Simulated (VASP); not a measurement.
**Ni2H: single point with PBEsol**

Crystal: Ni2H.

```
Ni H
1.0
     1.26424    0.72991    4.14203
    -1.26424    0.72991    4.14203
     0.00000   -1.45982    4.14203
Ni H
2 1
Cartesian
  0.0000 0.0000 9.2856
  0.0000 0.0000 3.1405
  0.0000 0.0000 6.2131
```

- Program: VASP 6.6.1
- Task: single point
- Functional: PBEsol
- Potentials or basis: VASP PAW PBE potentials, release 64 (Ni, H)
- Cutoff: 600 eV
- k mesh: 9 × 9 × 9
- Occupations: gaussian, width 0.1 eV
- Spin: collinear spin, ferromagnetic start
- Starting moments: [2.0, 2.0, 0.0] μB
- Dipole correction: no
- Further INCAR settings: ALGO = Normal; EDIFF = 1e-06; NBANDS = 22

```
Pressure                                              : -1.9 GPa
Largest force                                         : 0.033 eV/Å
Net moment                                            : 0.20 μB per cell
Site moments                                          : Ni +0.10; H -0.00 μB
Valence electrons inside the program's atomic spheres : Ni 9.43; H 0.54
```

Forces in eV/Å, atoms in the order of the input:
```
Ni   0.000  0.000 -0.033
Ni   0.000  0.000  0.033
H    0.000  0.000  0.000
```

Stress tensor (GPa, compression positive):
```
-2.00  0.00  0.00
 0.00 -2.00  0.00
 0.00  0.00 -1.58
```

Levels at points of the mesh, in eV from the Fermi level:
Spin up:
```csv
k point,band 9,band 10,band 11,band 12,band 13,band 14
"(0.00, 0.00, 0.00)",-0.99,-0.99,-0.25,-0.25,4.82,14.89
```
Spin down:
| k point | band 9 | band 10 | band 11 | band 12 | band 13 | band 14 |
| --- | --- | --- | --- | --- | --- | --- |
| (0.00, 0.00, 0.00) | -0.90 | -0.90 | -0.13 | -0.13 | 4.90 | 14.88 |

It took 4.3 min on 1 thread of Intel Xeon 8481C (shared host), peak memory 0.29 GiB.

Caveat: the PAW data sets were made with another functional, which shifts forces and pressure a little.
